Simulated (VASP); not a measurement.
# Al4P4CO in VASP: single point with PBE+D3(BJ)

Aim: the single point of Al4P4CO with PBE+D3(BJ).

Program: VASP 6.6.1. These are calculated values, not measurements. Logs are shortened: lines on timing, memory, paths and dates and some standing lists are left out, and cuts for length are marked.

### 1 The cell of the first run

The cell holds a slab with vacuum, 10 atoms: a = 7.853 Å, b = 7.853 Å, c = 18.009 Å, α = 90.00°, β = 90.00°, γ = 120.00°.

### 2 Single point, PBE+D3(BJ)

File INCAR:

```
PREC = Accurate ; ENCUT = 520
EDIFF = 1E-6 ; ISMEAR = 0
SIGMA = 0.05 ; LREAL = False
LASPH = True ; NELM = 120
ALGO = Normal ; ISIF = 2
LWAVE = False ; LCHARG = False
LDIPOL = True ; IDIPOL = 3
DIPOL = 0.5 0.5 0.230 ; GGA = PE
IVDW = 12 ; NBANDS = 32
GGA_COMPAT = False ; NELMDL = -8
```

File KPOINTS:

```
Automatic mesh
0
Gamma
  6 6 1
```

File POSCAR:

```
Al4P4CO
1.0
    7.8526112915     -0.0000000001      0.0000000000
   -3.9263056457      6.8005608646      0.0000000000
    0.0000000000      0.0000000000     18.0087508995
Al P C O
4 4 1 1
Direct
    0.1666666667      0.3333333333      0.2226001638
    0.1666666667      0.8333333333      0.2226001638
    0.6666666667      0.3333333333      0.2226001638
    0.6666666667      0.8333333333      0.2226001638
    0.3333333333      0.1666666667      0.2221142389
    0.3333333333      0.6666666667      0.2221142389
    0.8333333333      0.1666666667      0.2221142389
    0.8333333333      0.6666666667      0.2221142389
    0.5000000000      0.5000000000      0.2387034461
    0.5603070749      0.4396929251      0.2842504066
```

Potentials or basis: VASP PAW PBE potentials, release 64 (Al, P, C, O).

The run is started by

```bash
$ cat potpaw_PBE.64/Al/POTCAR potpaw_PBE.64/P/POTCAR potpaw_PBE.64/C/POTCAR potpaw_PBE.64/O/POTCAR > POTCAR
$ mpirun -np 1 vasp_std > vasp.out
```

OUTCAR:

```text
PREC = Accurate
   ENCUT = 520
   EDIFF = 1E-6
   ISMEAR = 0
   LREAL = False
   LASPH = True
   NELM = 120
   ISIF = 2
   GGA = PE
   IVDW = 12
   NELMDL = -8
 IVDW          = 12

 ion  position               nearest neighbor table
   1  0.167  0.333  0.223-   5 2.27   7 2.27   6 2.27   9 2.29
   2  0.167  0.833  0.223-   6 2.27   8 2.27   5 2.27
   3  0.667  0.333  0.223-  10 1.82   7 2.27   5 2.27   8 2.27   9 2.29
   4  0.667  0.833  0.223-   8 2.27   6 2.27   7 2.27   9 2.29
   5  0.333  0.167  0.222-   1 2.27   3 2.27   2 2.27  10 2.28   9 2.29
   6  0.333  0.667  0.222-   2 2.27   4 2.27   1 2.27   9 2.29
   7  0.833  0.167  0.222-   3 2.27   1 2.27   4 2.27
   8  0.833  0.667  0.222-   4 2.27   2 2.27   3 2.27  10 2.28   9 2.29
   9  0.500  0.500  0.239-  10 1.16   1 2.29   4 2.29   3 2.29   8 2.29   5 2.29   6 2.29
  10  0.560  0.440  0.284-   9 1.16   3 1.82   8 2.28   5 2.28

  LATTYP: Found a hexagonal cell.
 ALAT       =     7.8526112915
 C/A-ratio  =     2.2933455167

  Lattice vectors:

 A1 = (   7.8526112915,  -0.0000000001,   0.0000000000)
 A2 = (  -3.9263056457,   6.8005608646,   0.0000000000)
 A3 = (   0.0000000000,   0.0000000000,  18.0087508995)

Analysis of symmetry for initial positions (statically):
=====================================================================
 Subroutine PRICEL returns:
 Original cell was already a primitive cell.

 Routine SETGRP: Setting up the symmetry group for a
 hexagonal supercell.

 Subroutine GETGRP returns: Found  2 space group operations
 (whereof  2 operations were pure point group operations)
 out of a pool of 24 trial point group operations.

The static configuration has the point symmetry C_1h.

Analysis of symmetry for dynamics (positions and initial velocities):
=====================================================================
 Subroutine PRICEL returns:
 Original cell was already a primitive cell.

 Routine SETGRP: Setting up the symmetry group for a
 hexagonal supercell.

 Subroutine GETGRP returns: Found  2 space group operations
 (whereof  2 operations were pure point group operations)
 out of a pool of 24 trial point group operations.

The dynamic configuration has the point symmetry C_1h.

 Subroutine INISYM returns: Found  2 space group operations
 (whereof  2 operations are pure point group operations),
 and found     1 'primitive' translations

----------------------------------------------------------------------------------------

                                     Primitive cell

  volume of cell :     961.7062

  direct lattice vectors                    reciprocal lattice vectors
     7.852611291 -0.000000000  0.000000000     0.127346174  0.073523348  0.000000000
    -3.926305646  6.800560865  0.000000000     0.000000000  0.147046695  0.000000000
     0.000000000  0.000000000 18.008750900     0.000000000  0.000000000  0.055528560

  length of vectors
     7.852611291  7.852611292 18.008750900     0.147046695  0.147046695  0.055528560

  position of ions in fractional coordinates (direct lattice)
     0.166666667  0.333333333  0.222600164
     0.166666667  0.833333333  0.222600164
     0.666666667  0.333333333  0.222600164
     0.666666667  0.833333333  0.222600164
     0.333333333  0.166666667  0.222114239
     0.333333333  0.666666667  0.222114239
     0.833333333  0.166666667  0.222114239
     0.833333333  0.666666667  0.222114239
     0.500000000  0.500000000  0.238703446
     0.560307075  0.439692925  0.284250407

  ion indices of the primitive-cell ions
   primitive index   ion index
                 1           1
                 2           2
                 3           3
                 4           4
                 5           5
                 6           6
                 7           7
                 8           8
                 9           9
                10          10

----------------------------------------------------------------------------------------

 KPOINTS: Automatic mesh

Automatic generation of k-mesh.
 Grid dimensions read from file:
 generate k-points for:    6    6    1

 Generating k-lattice:

  Cartesian coordinates                     Fractional coordinates (reciprocal lattice)
     0.021224362  0.012253891  0.000000000     0.166666667  0.000000000  0.000000000
     0.000000000  0.024507783  0.000000000     0.000000000  0.166666667  0.000000000
     0.000000000  0.000000000  0.055528560     0.000000000  0.000000000  1.000000000

  Length of vectors
     0.024507783  0.024507783  0.055528560

  Shift w.r.t. Gamma in fractional coordinates (k-lattice)
     0.000000000  0.000000000  0.000000000

 Subroutine IBZKPT returns following result:
 ===========================================

 Found     13 irreducible k-points:

 Following reciprocal coordinates:
            Coordinates               Weight
  0.000000  0.000000  0.000000      1.000000
  0.166667  0.000000  0.000000      4.000000
 -0.166667  0.166667  0.000000      2.000000
  0.333333  0.000000  0.000000      4.000000
 -0.333333  0.333333  0.000000      2.000000
  0.500000  0.000000  0.000000      2.000000
  0.500000  0.500000  0.000000      1.000000
  0.166667  0.166667  0.000000      2.000000
 -0.166667  0.333333  0.000000      4.000000
  0.333333  0.166667  0.000000      4.000000
 -0.166667  0.500000  0.000000      4.000000
  0.500000  0.333333  0.000000      4.000000
  0.333333  0.333333  0.000000      2.000000
   k-points           NKPTS =     13   k-points in BZ     NKDIM =     13   number of bands    NBANDS=     32
   number of dos      NEDOS =    301   number of ions     NIONS =     10
   total plane-waves  NPLWV = 504000
   dimension x,y,z NGX =    60 NGY =   60 NGZ =  140
   dimension x,y,z NGXF=   120 NGYF=  120 NGZF=  280
   ions per type =               4   4   1   1
   NGX,Y,Z   is equivalent  to a cutoff of  12.70, 12.70, 12.92 a.u.
   NGXF,Y,Z  is equivalent  to a cutoff of  25.40, 25.40, 25.85 a.u.
 SYSTEM =  unknown system
   PREC   = accura    normal or accurate (medium, high low for compatibility)
   ISTART =      0    job   : 0-new  1-cont  2-samecut
   ICHARG =      2    charge: 1-file 2-atom 10-const
   ISPIN  =      1    spin polarized calculation?
   LNONCOLLINEAR =      F non collinear calculations
   LSORBIT =      F    spin-orbit coupling
   LASPH  =      T    aspherical Exc in radial PAW
   ENCUT  =  520.0 eV  38.22 Ry    6.18 a.u.  14.60 14.60 33.48*2*pi/ulx,y,z
   NELM   =    120;   NELMIN=  2; NELMDL= -8     # of ELM steps
   EDIFF  = 0.1E-05   stopping-criterion for ELM
   LREAL  =      F    real-space projection
   EDIFFG = 0.1E-04   stopping-criterion for IOM
   NSW    =      0    number of steps for IOM
   IBRION =     -1    ionic relax: 0-MD 1-quasi-New 2-CG
   NFREE  =      0    steps in history (QN), initial steepest desc. (CG)
   ISIF   =      2    stress and relaxation
   ISYM   =      2    0-nonsym 1-usesym 2-fastsym
   POTIM  = 0.5000    time-step for ionic-motion
   TEBEG  =    0.0;   TEEND  =   0.0 temperature during run
   PSTRESS=    0.0 pullay stress
   NELECT =      42.0000    total number of electrons
   NUPDOWN=      -1.0000    fix difference up-down
   EMIN   =  10.00;   EMAX   =-10.00  energy-range for DOS
   EFERMI =   0.00;   METHOD = LEGACY
   ISMEAR =     0;   SIGMA  =   0.05  broadening in eV -4-tet -1-fermi 0-gaus
   EFERMI_NEDOS =   21; number of points for ismear=-14 and -15
   IALGO  =     38    algorithm
   IMIX   =      4    mixing-type and parameters
     AMIX     =   0.40;   BMIX     =  1.00
     AMIX_MAG =   1.60;   BMIX_MAG =  1.00
  volume/ion in A,a.u.               =      96.17       648.99
  Fermi-wavevector in a.u.,A,eV,Ry     =   0.576515  1.089455  4.522159  0.332369
  Thomas-Fermi vector in A             =   1.619046
   LORBIT       =      0    0 simple, 1 ext, 2 COOP (PROOUT), +10 PAW based schemes
   GGA     = PE    functional components
   LHFCALC =     F    Hartree Fock is set to
   AEXX    =    0.0000 exact exchange contribution
   IVDW    =    12    specifies the selected vdW correction
   LEPSILON=     F    determine dielectric tensor
   LRPA    =     F    only Hartree local field effects (RPA)
 non-spin polarized calculation
 Gauss-broadening in eV      SIGMA  =   0.05
  energy-cutoff  :      520.00
  volume of cell :      961.71
 maximum number of plane-waves:     25945
 NGX is ok and might be reduce to    60
   NGX = 29   NGY = 29   NGZ = 67

 dipolmoment           0.000000      0.000000      0.012263 electrons x Angstroem

 number of electron      42.0000001 magnetization

 dipolmoment           0.000000      0.000000     -0.064183 electrons x Angstroem

 Free energy of the ion-electron system (eV)
  ---------------------------------------------------
  ext. energy  EPLUGINS =         0.00000000
  ---------------------------------------------------
  free energy    TOTEN  =       -46.35119771 eV

  energy without entropy =      -46.35119771  energy(sigma->0) =      -46.35119771

 E-fermi :  -2.5073     XC(G=0):  -2.3941

 val. band max:       -2.7167198900   @ k =   0.0000   0.0000   0.0000
 cond. band min:      -2.2653235497   @ k =   0.0000   0.0000   0.0000
 fundamental gap:      0.4513963403
 Fermi energy:        -2.5072843972

 k-point     1 :       0.0000    0.0000    0.0000
  band No.  band energies     occupation
      1     -28.4529      2.00000
      2     -14.9839      2.00000
      3     -14.4050      2.00000
      4     -14.1501      2.00000
      5     -13.1092      2.00000
      6     -12.8246      2.00000
[... 24 lines left out ...]
     31       1.5683      0.00000
     32       2.0253      0.00000
[... 389 lines left out ...]
      2     -14.9464      2.00000
      3     -14.5272      2.00000
      4     -13.9283      2.00000
      5     -13.1924      2.00000
      6     -13.0454      2.00000
[... 24 lines left out ...]
     31       1.4170      0.00000
     32       1.7146      0.00000

------------------------ aborting loop because EDIFF is reached ----------------------------------------

 vacuum level on the upper side and lower side of the slab       (xc-potential included)        -0.192         0.013

 Edisp (eV)   -1.22245

 E8    (eV) :    -0.5232

  FORCE on cell =-STRESS in cart. coord.  units (eV):
  Direction    XX          YY          ZZ          XY          YZ          ZX
  --------------------------------------------------------------------------------------
  -------------------------------------------------------------------------------------
  Total      15.35314    18.52529     8.97037     2.74716    -0.08188     0.14183
  in kB      25.57794    30.86265    14.94441     4.57669    -0.13642     0.23628
  external pressure =       23.79 kB  Pullay stress =        0.00 kB

 VOLUME and BASIS-vectors are now :
 -----------------------------------------------------------------------------
  energy-cutoff  :      520.00
  volume of cell :      961.71
      direct lattice vectors                 reciprocal lattice vectors
     7.852611291 -0.000000000  0.000000000     0.127346174  0.073523348  0.000000000
    -3.926305646  6.800560865  0.000000000     0.000000000  0.147046695  0.000000000
     0.000000000  0.000000000 18.008750900     0.000000000  0.000000000  0.055528560

 POSITION                                       TOTAL-FORCE (eV/Angst)
 -----------------------------------------------------------------------------------
      0.00000      2.26685      4.00875        -0.367739     -0.316361     -0.191600
     -1.96315      5.66713      4.00875        -0.817600      0.472041     -0.759228
      3.92631      2.26685      4.00875         1.736678     -1.002672     -1.089071
      1.96315      5.66713      4.00875         0.090107      0.476652     -0.191600
      1.96315      1.13343      4.00000        -0.431251     -3.453459     -1.577029
     -0.00000      4.53371      4.00000        -0.527675      0.304653      0.139314
      5.88946      1.13343      4.00000         0.026688     -0.015409      0.029818
      3.92631      4.53371      4.00000         2.775157      2.100204     -1.577029
      1.96315      3.40028      4.29875        -3.561434      2.056195     -3.935958
      2.67350      2.99016      5.11899         1.077067     -0.621845      9.152384
 -----------------------------------------------------------------------------------
    total drift:                                0.000380     -0.000220     -0.000157

  FREE ENERGIE OF THE ION-ELECTRON SYSTEM (eV)
  ---------------------------------------------------
  free  energy   TOTEN  =       -47.5736457537 eV

  energy  without entropy=      -47.5736457537  energy(sigma->0) =      -47.57364575

 vacuum level on the upper side and lower side of the slab         1.679         1.887
```

Run time: 28 min. Hardware: 1 thread of Intel Xeon 8259CL, shared host; peak memory 1.3 GiB.

Results:

| Item | Value |
| --- | --- |
| Free energy | -47.5736 eV |
| Largest force | 9.236 eV/Å |
| Band gap on the k mesh | 0.45 eV |
| Dispersion energy per atom | -0.122 eV |

Forces in eV/Å, atoms in the order of the input:
```
Al  -0.368 -0.316 -0.192
Al  -0.818  0.472 -0.759
Al   1.737 -1.003 -1.089
Al   0.090  0.477 -0.192
P   -0.431 -3.453 -1.577
P   -0.528  0.305  0.139
P    0.027 -0.015  0.030
P    2.775  2.100 -1.577
C   -3.561  2.056 -3.936
O    1.077 -0.622  9.152
```

Levels at points of the mesh, in eV from the valence-band top:
| k point | band 18 | band 19 | band 20 | band 21 | band 22 | band 23 | band 24 | band 25 |
| --- | --- | --- | --- | --- | --- | --- | --- | --- |
| (0.00, 0.00, 0.00) | -1.63 | -1.17 | -0.92 | 0.00 | 0.45 | 0.75 | 1.52 | 1.69 |
| (0.50, 0.00, 0.00) | -1.81 | -1.16 | -0.79 | -0.70 | 0.55 | 1.41 | 2.24 | 2.55 |
| (0.50, 0.50, 0.00) | -1.78 | -1.33 | -0.85 | -0.03 | 0.96 | 1.21 | 2.34 | 2.52 |
